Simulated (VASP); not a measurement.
# InAs (F-43m) in VASP: single point with PBE+D3(BJ)

Aim: the single point of InAs with PBE+D3(BJ).

Program: VASP 6.6.1. These are calculated values, not measurements. Logs are shortened: lines on timing, memory, paths and dates and some standing lists are left out, and cuts for length are marked.

### 1 The cell of the first run

Symmetry: F-43m, No. 216, cubic system. Conventional cell: a = 6.111 Å, b = 6.111 Å, c = 6.111 Å, α = 90.00°, β = 90.00°, γ = 90.00°. Within 3.5 Å of In (site symmetry -43m) lie 4 As at 2.65 Å. Within 3.5 Å of As (site symmetry -43m) lie 4 In at 2.65 Å.

### 2 Single point, PBE+D3(BJ)

Input file POSCAR:

```
InAs
1.0
    0.0000000000      3.0555994943      3.0555994943
    3.0555994943      0.0000000000      3.0555994943
    3.0555994943      3.0555994943      0.0000000000
In As
1 1
Direct
    0.0000000000      0.0000000000      0.0000000000
    0.2500000000      0.2500000000      0.2500000000
```

Input file INCAR.step1:

```
SYSTEM = InAs
PREC = Accurate
ENCUT = 400
EDIFF = 1E-6
ISMEAR = 0
SIGMA = 0.1
LREAL = .False.
LASPH = .True.
NELM = 120
ALGO = Normal
ISIF = 2
LWAVE = .False.
LCHARG = .True.
GGA = PE
IVDW = 12
NBANDS = 16
GGA_COMPAT = .False.
NEDOS = 2001
LORBIT = 11
```

Input file KPOINTS.step1:

```
Automatic mesh
0
Gamma
  12 12 12
  0 0 0
```

Input file INCAR.step2:

```
SYSTEM = InAs
PREC = Accurate
ENCUT = 400
EDIFF = 1E-6
ISMEAR = -5
SIGMA = 0.1
LREAL = .False.
LASPH = .True.
NELM = 120
ALGO = Normal
ISIF = 2
LWAVE = .False.
LCHARG = .False.
GGA = PE
IVDW = 12
LORBIT = 11
NBANDS = 16
NEDOS = 1001
ICHARG = 11
GGA_COMPAT = .False.
```

Input file KPOINTS.step2:

```
Automatic mesh
0
Gamma
  18 18 18
  0 0 0
```

Potentials or basis: VASP PAW PBE potentials, release 64 (In_d, As).

Command:

```
cat potpaw_PBE.64/In_d/POTCAR potpaw_PBE.64/As/POTCAR > POTCAR
cp INCAR.step1 INCAR
cp KPOINTS.step1 KPOINTS
mpirun -np 1 vasp_std > vasp.out
cp INCAR.step2 INCAR
cp KPOINTS.step2 KPOINTS
mpirun -np 1 vasp_std > vasp.out
```

OUTCAR:

```text
SYSTEM = InAs
   PREC = Accurate
   ENCUT = 400
   EDIFF = 1E-6
   ISMEAR = -5
   LREAL = .False.
   LASPH = .True.
   NELM = 120
   ISIF = 2
   GGA = PE
   IVDW = 12
   LORBIT = 11
   ICHARG = 11
 IVDW          = 12

 ion  position               nearest neighbor table
   1  0.000  0.000  0.000-   2 2.65   2 2.65   2 2.65   2 2.65
   2  0.250  0.250  0.250-   1 2.65   1 2.65   1 2.65   1 2.65

  LATTYP: Found a face centered cubic cell.
 ALAT       =     6.1111989886

  Lattice vectors:

 A1 = (   0.0000000000,   3.0555994943,   3.0555994943)
 A2 = (   3.0555994943,   0.0000000000,   3.0555994943)
 A3 = (   3.0555994943,   3.0555994943,   0.0000000000)

Analysis of symmetry for initial positions (statically):
=====================================================================
 Subroutine PRICEL returns:
 Original cell was already a primitive cell.

 Routine SETGRP: Setting up the symmetry group for a
 face centered cubic supercell.

 Subroutine GETGRP returns: Found 24 space group operations
 (whereof 24 operations were pure point group operations)
 out of a pool of 48 trial point group operations.

The static configuration has the point symmetry T_d .

Analysis of symmetry for dynamics (positions and initial velocities):
=====================================================================
 Subroutine PRICEL returns:
 Original cell was already a primitive cell.

 Routine SETGRP: Setting up the symmetry group for a
 face centered cubic supercell.

 Subroutine GETGRP returns: Found 24 space group operations
 (whereof 24 operations were pure point group operations)
 out of a pool of 48 trial point group operations.

The dynamic configuration has the point symmetry T_d .

 Subroutine INISYM returns: Found 24 space group operations
 (whereof 24 operations are pure point group operations),
 and found     1 'primitive' translations

----------------------------------------------------------------------------------------

                                     Primitive cell

  volume of cell :      57.0584

  direct lattice vectors                    reciprocal lattice vectors
     0.000000000  3.055599494  3.055599494    -0.163634011  0.163634011  0.163634011
     3.055599494  0.000000000  3.055599494     0.163634011 -0.163634011  0.163634011
     3.055599494  3.055599494  0.000000000     0.163634011  0.163634011 -0.163634011

  length of vectors
     4.321270246  4.321270246  4.321270246     0.283422420  0.283422420  0.283422420

  position of ions in fractional coordinates (direct lattice)
     0.000000000  0.000000000  0.000000000
     0.250000000  0.250000000  0.250000000

  ion indices of the primitive-cell ions
   primitive index   ion index
                 1           1
                 2           2

----------------------------------------------------------------------------------------

 KPOINTS: Automatic mesh

Automatic generation of k-mesh.
 Grid dimensions read from file:
 generate k-points for:   18   18   18

 Generating k-lattice:

  Cartesian coordinates                     Fractional coordinates (reciprocal lattice)
    -0.009090778  0.009090778  0.009090778     0.055555556  0.000000000  0.000000000
     0.009090778 -0.009090778  0.009090778     0.000000000  0.055555556  0.000000000
     0.009090778  0.009090778 -0.009090778     0.000000000  0.000000000  0.055555556

  Length of vectors
     0.015745690  0.015745690  0.015745690

  Shift w.r.t. Gamma in fractional coordinates (k-lattice)
     0.000000000  0.000000000  0.000000000

 TETIRR: Found    806 inequivalent tetrahedra from    34992

 Subroutine IBZKPT returns following result:
 ===========================================

 Found    195 irreducible k-points:

 Following reciprocal coordinates:
            Coordinates               Weight
  0.000000  0.000000  0.000000      1.000000
  0.055556  0.000000  0.000000      8.000000
  0.111111  0.000000  0.000000      8.000000
  0.166667  0.000000  0.000000      8.000000
  0.222222  0.000000  0.000000      8.000000
  0.277778  0.000000  0.000000      8.000000
[... 16 lines left out ...]
 -0.277778  0.055556  0.000000     24.000000
 -0.222222  0.055556  0.000000     24.000000
 [... further k-points ...]
   k-points           NKPTS =    195   k-points in BZ     NKDIM =    195   number of bands    NBANDS=     16
   number of dos      NEDOS =   1001   number of ions     NIONS =      2
   total plane-waves  NPLWV =  21952
   dimension x,y,z NGX =    28 NGY =   28 NGZ =   28
   dimension x,y,z NGXF=    56 NGYF=   56 NGZF=   56
   ions per type =               1   1
   NGX,Y,Z   is equivalent  to a cutoff of  10.77, 10.77, 10.77 a.u.
   NGXF,Y,Z  is equivalent  to a cutoff of  21.54, 21.54, 21.54 a.u.
 SYSTEM =  InAs
   PREC   = accura    normal or accurate (medium, high low for compatibility)
   ISTART =      0    job   : 0-new  1-cont  2-samecut
   ICHARG =     11    charge: 1-file 2-atom 10-const
   ISPIN  =      1    spin polarized calculation?
   LNONCOLLINEAR =      F non collinear calculations
   LSORBIT =      F    spin-orbit coupling
   LASPH  =      T    aspherical Exc in radial PAW
   ENCUT  =  400.0 eV  29.40 Ry    5.42 a.u.   7.05  7.05  7.05*2*pi/ulx,y,z
   NELM   =    120;   NELMIN=  2; NELMDL=  0     # of ELM steps
   EDIFF  = 0.1E-05   stopping-criterion for ELM
   LREAL  =      F    real-space projection
   EDIFFG = 0.1E-04   stopping-criterion for IOM
   NSW    =      0    number of steps for IOM
   IBRION =     -1    ionic relax: 0-MD 1-quasi-New 2-CG
   NFREE  =      0    steps in history (QN), initial steepest desc. (CG)
   ISIF   =      2    stress and relaxation
   ISYM   =      2    0-nonsym 1-usesym 2-fastsym
   POTIM  = 0.5000    time-step for ionic-motion
   TEBEG  =    0.0;   TEEND  =   0.0 temperature during run
   PSTRESS=    0.0 pullay stress
   NELECT =      18.0000    total number of electrons
   NUPDOWN=      -1.0000    fix difference up-down
   EMIN   =  10.00;   EMAX   =-10.00  energy-range for DOS
   EFERMI =   0.00;   METHOD = LEGACY
   ISMEAR =    -5;   SIGMA  =   0.10  broadening in eV -4-tet -1-fermi 0-gaus
   EFERMI_NEDOS =   21; number of points for ismear=-14 and -15
   IALGO  =     38    algorithm
   IMIX   =      4    mixing-type and parameters
     AMIX     =   0.40;   BMIX     =  1.00
     AMIX_MAG =   1.60;   BMIX_MAG =  1.00
  volume/ion in A,a.u.               =      28.53       192.52
  Fermi-wavevector in a.u.,A,eV,Ry     =   1.114447  2.105999 16.898314  1.241991
  Thomas-Fermi vector in A             =   2.251042
   LORBIT       =     11    0 simple, 1 ext, 2 COOP (PROOUT), +10 PAW based schemes
   GGA     = PE    functional components
   LHFCALC =     F    Hartree Fock is set to
   AEXX    =    0.0000 exact exchange contribution
   IVDW    =    12    specifies the selected vdW correction
   LEPSILON=     F    determine dielectric tensor
   LRPA    =     F    only Hartree local field effects (RPA)
 non-spin polarized calculation
 Fermi weights with tetrahedron method with Bloechl corrections
  energy-cutoff  :      400.00
  volume of cell :       57.06
 maximum number of plane-waves:      1056

 number of electron      18.0000004 magnetization

 Free energy of the ion-electron system (eV)
  ---------------------------------------------------
  ext. energy  EPLUGINS =         0.00000000
  ---------------------------------------------------
  free energy    TOTEN  =        -7.70624313 eV

  energy without entropy =       -7.70624313  energy(sigma->0) =       -7.70624313

 E-fermi :   4.1931     XC(G=0):  -8.9548

 val. band max:        4.1919830024   @ k =   0.0000   0.0000   0.0000
 cond. band min:       4.1919834187   @ k =   0.0000   0.0000   0.0000
 fundamental gap:      0.0000004162
 Fermi energy:         4.1931445730

 k-point     1 :       0.0000    0.0000    0.0000
  band No.  band energies     occupation
      1     -10.1377      2.00000
      2     -10.1377      2.00000
      3     -10.1377      2.00000
      4     -10.0229      2.00000
      5     -10.0229      2.00000
      6      -7.4692      2.00000
[... 8 lines left out ...]
     15      13.7918      0.00000
     16      13.7918      0.00000

 k-point     2 :       0.0556    0.0000    0.0000
  band No.  band energies     occupation
      1     -10.1413      2.00000
      2     -10.1366      2.00000
      3     -10.1366      2.00000
      4     -10.0229      2.00000
      5     -10.0229      2.00000
      6      -7.4386      2.00000
[... 8 lines left out ...]
     15      13.4669      0.00000
     16      13.4669      0.00000

 k-point     3 :       0.1111    0.0000    0.0000
  band No.  band energies     occupation
      1     -10.1516      2.00000
      2     -10.1335      2.00000
      3     -10.1335      2.00000
      4     -10.0230      2.00000
      5     -10.0230      2.00000
      6      -7.3484      2.00000
[... 8 lines left out ...]
     15      13.0398      0.00000
     16      13.0398      0.00000

 k-point     4 :       0.1667    0.0000    0.0000
  band No.  band energies     occupation
      1     -10.1669      2.00000
      2     -10.1290      2.00000
      3     -10.1290      2.00000
      4     -10.0228      2.00000
      5     -10.0228      2.00000
      6      -7.2030      2.00000
[... 8 lines left out ...]
     15      12.7503      0.00000
     16      12.7503      0.00000

 k-point     5 :       0.2222    0.0000    0.0000
  band No.  band energies     occupation
      1     -10.1851      2.00000
      2     -10.1238      2.00000
      3     -10.1238      2.00000
      4     -10.0223      2.00000
      5     -10.0223      2.00000
      6      -7.0107      2.00000
[... 8 lines left out ...]
     15      12.6640      0.00000
     16      12.6640      0.00000

 k-point     6 :       0.2778    0.0000    0.0000
  band No.  band energies     occupation
      1     -10.2038      2.00000
      2     -10.1187      2.00000
      3     -10.1187      2.00000
      4     -10.0212      2.00000
      5     -10.0212      2.00000
      6      -6.7844      2.00000
[... 8 lines left out ...]
     15      12.8172      0.00000
     16      12.8172      0.00000
[... 267 lines left out ...]
 k-point    21 :      -0.3889    0.0556    0.0000
  band No.  band energies     occupation
      1     -10.2390      2.00000
      2     -10.1101      2.00000
      3     -10.1096      2.00000
      4     -10.0187      2.00000
      5     -10.0166      2.00000
      6      -6.2379      2.00000
[... 8 lines left out ...]
     15      13.5782      0.00000
     16      14.5245      0.00000

 k-point    22 :      -0.3333    0.0556    0.0000
  band No.  band energies     occupation
      1     -10.2273      2.00000
      2     -10.1130      2.00000
      3     -10.1117      2.00000
      4     -10.0210      2.00000
      5     -10.0175      2.00000
      6      -6.4450      2.00000
[... 8 lines left out ...]
     15      12.9613      0.00000
     16      13.9530      0.00000

 k-point    23 :      -0.2778    0.0556    0.0000
  band No.  band energies     occupation
      1     -10.2118      2.00000
      2     -10.1172      2.00000
      3     -10.1150      2.00000
      4     -10.0230      2.00000
      5     -10.0189      2.00000
      6      -6.6820      2.00000
[... 8 lines left out ...]
     15      12.5199      0.00000
     16      13.4921      0.00000

 k-point    24 :      -0.2222    0.0556    0.0000
  band No.  band energies     occupation
      1     -10.1940      2.00000
      2     -10.1223      2.00000
      3     -10.1194      2.00000
      4     -10.0242      2.00000
      5     -10.0201      2.00000
      6      -6.9142      2.00000
[... 8 lines left out ...]
     15      12.5802      0.00000
     16      13.2773      0.00000

 [... further k-points ...]

------------------------ aborting loop because EDIFF is reached ----------------------------------------

 Edisp (eV)   -0.62397

 E8    (eV) :    -0.2891

  FORCE on cell =-STRESS in cart. coord.  units (eV):
  Direction    XX          YY          ZZ          XY          YZ          ZX
  --------------------------------------------------------------------------------------
  -------------------------------------------------------------------------------------
  Total       0.01285     0.01285     0.01285     0.00000     0.00000    -0.00000
  in kB       0.36071     0.36071     0.36071     0.00000     0.00000    -0.00000
  external pressure =        0.36 kB  Pullay stress =        0.00 kB

 VOLUME and BASIS-vectors are now :
 -----------------------------------------------------------------------------
  energy-cutoff  :      400.00
  volume of cell :       57.06
      direct lattice vectors                 reciprocal lattice vectors
     0.000000000  3.055599494  3.055599494    -0.163634011  0.163634011  0.163634011
     3.055599494  0.000000000  3.055599494     0.163634011 -0.163634011  0.163634011
     3.055599494  3.055599494  0.000000000     0.163634011  0.163634011 -0.163634011

 POSITION                                       TOTAL-FORCE (eV/Angst)
 -----------------------------------------------------------------------------------
      0.00000      0.00000      0.00000        -0.000000     -0.000000      0.000000
      1.52780      1.52780      1.52780         0.000000      0.000000     -0.000000
 -----------------------------------------------------------------------------------
    total drift:                               -0.000000     -0.000000     -0.000000

  FREE ENERGIE OF THE ION-ELECTRON SYSTEM (eV)
  ---------------------------------------------------
  free  energy   TOTEN  =        -8.3302092668 eV

  energy  without entropy=       -8.3302092668  energy(sigma->0) =       -8.33020927

 total charge

# of ion       s       p       d       tot
------------------------------------------
    1        0.849   0.704   9.885  11.437
    2        1.222   1.551   0.021   2.794
--------------------------------------------------
tot          2.071   2.255   9.905  14.231
```

It took 2.9 min on 1 thread of Intel Xeon 8481C, shared host; peak memory 0.25 GiB.

Results:

- Valence electrons inside the program's atomic spheres: In 11.44; As 2.79
- Dispersion energy per atom: -0.312 eV

Caveat: spin-orbit coupling is left out, which moves the levels of the heavy elements.
